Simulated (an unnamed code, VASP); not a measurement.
## One calculation of AsS3, two programs

File INCAR:

```
PREC = Accurate ; ENCUT = 500
EDIFF = 1E-6 ; ISMEAR = 0
SIGMA = 0.1 ; LREAL = F
LASPH = T ; NELM = 120
ALGO = Normal ; ISIF = 2
LWAVE = F ; LCHARG = T
GGA = PE ; LELF = T
LVHAR = T ; NBANDS = 20
GGA_COMPAT = F
```

Contents of KPOINTS:

```
regular mesh
0
Gamma
  4 4 4
```

POSCAR

```
AsS3
1.0
    4.3450338300      0.0000000000      0.0000000000
    0.0000000000      4.3450338300      0.0000000000
    0.0000000000      0.0000000000      4.3450338300
As S
1 3
Direct
    0.0000000000      0.0000000000      0.0000000000
    0.0000000000      0.5000000000      0.5000000000
    0.5000000000      0.0000000000      0.5000000000
    0.5000000000      0.5000000000      0.0000000000
```

Input for the unnamed code:

```yaml
crystal:
  lattice:
    - [4.34503383, 0.0, 0.0]
    - [0.0, 4.34503383, 0.0]
    - [0.0, 0.0, 4.34503383]
  atoms:
    - { symbol: As, position: [0.0, 0.0, 0.0] }
    - { symbol: S, position: [0.0, 0.5, 0.5] }
    - { symbol: S, position: [0.5, 0.0, 0.5] }
    - { symbol: S, position: [0.5, 0.5, 0.0] }
basis:
  ecutwfc: 420
kpoints:
  mp_grid: { grid: [4, 4, 4] }
hamiltonian:
  xc: pbe
scf:
  occupations: { method: gaussian, width: 0.1 }
  lower_state_search: "off"
output:
  forces: true
  stress: true
  eigenvalues: true
```

Alike in both runs: task single point; functional PBE; k mesh 4 × 4 × 4; occupations gaussian, width 0.1 eV; no spin polarisation.

|  | VASP | unnamed code |
| --- | --- | --- |
| version | VASP 6.6.1 | unnamed code |
| potentials or method | VASP PAW PBE potentials, release 64 (As, S) | scalar-relativistic, plane waves, PAW |
| plane-wave cutoff (eV) | 500 | 420 |
| valence electrons in the cell | 23 | 33 |

The unnamed code gave:

```
gap on the k mesh at the Fermi level (eV) : none
pressure (GPa)                            : -9.6
```

Question: Which values does VASP return?

Answer: gap on the k mesh at the Fermi level (eV): none; pressure (GPa): -9.7.

A gap of «none» marks a metal or a gap that the smearing closes. VASP's potentials hold 23 valence electrons a cell and the unnamed code's 33, so a difference there can come from the potentials and not from the codes.

The k mesh is coarse, so the values compare programs but aren't converged.

Cost of the runs:

|  | unnamed code | VASP |
| --- | --- | --- |
| wall time | 0.99 s | not given |
| run on | 1 thread | 1 core |
| processor | Arm Neoverse V2 | Intel Xeon 8481C |
| launch command | `dft run input.yaml --threads 1 --pin off --max-ram 2560MiB --backend cpu --events-out ev --progress --plain --runs-dir out` | `mpirun -np 1 vasp_std > vasp.out` |

Each time is that of a single run on a shared host, so it is rough. A time includes anything else that the run computed. The unnamed code was a development build.
